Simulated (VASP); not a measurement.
Input of a VASP 6.6.1 run:

The input INCAR:

```
SYSTEM = KCl
PREC = Accurate
ENCUT = 500
EDIFF = 1E-7
ISMEAR = 0
SIGMA = 0.02
LREAL = .FALSE.
LASPH = .TRUE.
NELM = 120
ALGO = Normal
ISIF = 3
LWAVE = .FALSE.
LCHARG = .FALSE.
GGA = CA
IBRION = 2
NSW = 100
EDIFFG = -0.002
GGA_COMPAT = .FALSE.
NELMIN = 4
```

The input KPOINTS:

```
regular mesh
0
G
  6 6 6
  0 0 0
```

POSCAR

```
KCl
1.0
    0.0000000000      3.0382223081      3.0382223081
    3.0382223081      0.0000000000      3.0382223081
    3.0382223081      3.0382223081      0.0000000000
K Cl
1 1
Direct
    0.0000000000      0.0000000000      0.0000000000
    0.5000000000      0.5000000000      0.5000000000
```

Potentials or basis: VASP PAW LDA potentials, release 64 (K_sv, Cl).

Command:

```console
$ cat potpaw_LDA.64/K_sv/POTCAR potpaw_LDA.64/Cl/POTCAR > POTCAR
$ mpirun -np 1 vasp_std > vasp.out
```

(1) Estimate the band gap on the k mesh.

(2) What does it give for the relaxed volume?

(3) Predict the space group after relaxing (to 0.1 Å).

## Answers

(1) 5.11 eV.

(2) 28.12 Å³/atom.

(3) Fm-3m (No. 225).

The LDA cell relaxation behind this (2 atoms in its input) took 17 s on one MPI rank of Intel Xeon 8481C. The host was shared with other jobs, which can slow a run.
